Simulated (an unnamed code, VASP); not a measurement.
PtICl in VASP and in the unnamed code

```
Pt I Cl
1.0
     4.32679    0.00000    0.00000
    -2.16339    3.74711    0.00000
     0.00000    0.00000    6.66084
Pt I Cl
1 1 1
Direct
  0.33333 0.66667 0.74603
  0.00000 0.00000 0.10178
  0.33333 0.66667 0.36003
```

Alike in both runs: task relaxation of cell and atoms; functional PBE; k mesh 4 × 4 × 2; occupations gaussian, width 0.15 eV; no spin polarisation.

|  | VASP | unnamed code |
| --- | --- | --- |
| version | VASP 6.6.1 | unnamed code |
| potentials or method | VASP PAW PBE potentials, release 64 (Pt, I, Cl), cutoff 600 eV | scalar-relativistic, plane waves, PAW |
| valence electrons in the cell | 24 | 42 |

|  | VASP | unnamed code | unnamed code less VASP |
| --- | --- | --- | --- |
| gap on the k mesh at the Fermi level, each at its own relaxed structure (eV) | none | none | - |
| relaxed volume (Å³/atom) | 30.05 | 30.62 | +0.566 |
| relaxed cell length with the largest relative difference (Å) | 5.092 | 6.482 | +1.3902 |

A gap of «none» marks a metal or a gap that the smearing closes. One of these differences is far larger than is usual between the two programs; its cause wasn't traced. VASP's potentials hold 24 valence electrons a cell and the unnamed code's 42, so a difference there can come from the potentials and not from the codes.

The k mesh is coarse, so the values compare programs but aren't converged. Spin-orbit coupling is off throughout. Noted on VASP's run: the volume moved by over 15 %.

Cost of the runs:

|  | VASP | unnamed code |
| --- | --- | --- |
| wall time | not given | 38 s |
| run on | 1 core | 1 thread |
| processor | Intel Xeon 8259CL | Intel Xeon at 2.7 GHz |
| launch command | `mpirun -np 1 vasp_std > vasp.out` | `dft run input.yaml --threads 1 --pin off --max-ram 2560MiB --backend cpu --events-out ev --progress --plain --runs-dir out` |

Each run was timed once on a host shared with other jobs, which can slow it. The unnamed code's time covers its whole relaxation, of 9 steps. The unnamed code was a development build.
